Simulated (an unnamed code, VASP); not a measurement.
One calculation of TiAl5, two programs

```xyz
12
Lattice="-4.0429 -4.0640 -0.0791 0.0792 4.0640 4.0428 -4.0844 4.0241 -4.0844" Properties=species:S:1:pos:R:3 pbc="T T T"
Al   -1.9702    1.9551    3.9702
Al    0.0524    4.0376    4.0112
Al   -6.0469   -0.0081   -2.0879
Al   -4.0242    2.0743   -2.0470
Al   -4.0278   -0.0173   -0.0688
Al   -2.0086   -0.0264    1.9502
Al    0.0117    1.9552    1.9884
Al   -6.0060    2.0742   -0.0652
Al   -3.9858    4.0558   -0.0270
Al   -1.9667    4.0467    1.9921
Ti   -2.0063    2.0147   -0.0293
Ti   -3.9882    2.0147    1.9526
```

Alike in both runs: functional PBE; k mesh 4 × 4 × 3; occupations gaussian, width 0.1 eV; no spin polarisation.

The unnamed code relaxed the structure, and its values are those at the end. VASP's run is a single point on that final structure, the one shown.

|  | VASP | unnamed code |
| --- | --- | --- |
| version | VASP 6.6.1 | unnamed code |
| potentials or method | VASP PAW PBE potentials, release 64 (Al, Ti_sv) | scalar-relativistic, plane waves, PAW |
| plane-wave cutoff (eV) | 520 | 420 |
| valence electrons in the cell | 54 | 54 |

|  | VASP | unnamed code | unnamed code less VASP |
| --- | --- | --- | --- |
| gap on the k mesh at the Fermi level (eV) | none | none | - |
| pressure (GPa) | -0.1 | 0.0 | +0.08 |
| rms of the force components (eV/Å) | 0.006 | 0.006 | 0.0000 |

A gap of «none» marks a metal or a gap that the smearing closes.

Run times:

|  | unnamed code | VASP |
| --- | --- | --- |
| wall time | 36 s | not given |
| run on | 4 threads | 1 core |
| processor | Intel Xeon Platinum 8259CL (Skylake/Cascade Lake) | Intel Xeon 8259CL |
| launch command | `dft run input.yaml --threads 4 --pin off --max-ram 9216MiB --backend cpu --events-out ev --progress --plain --runs-dir out` | `mpirun -np 1 vasp_std > vasp.out` |

Each time is that of a single run on a host shared with other jobs, which can slow it. The unnamed code's time covers its whole relaxation, of 5 steps. The unnamed code was a development build.
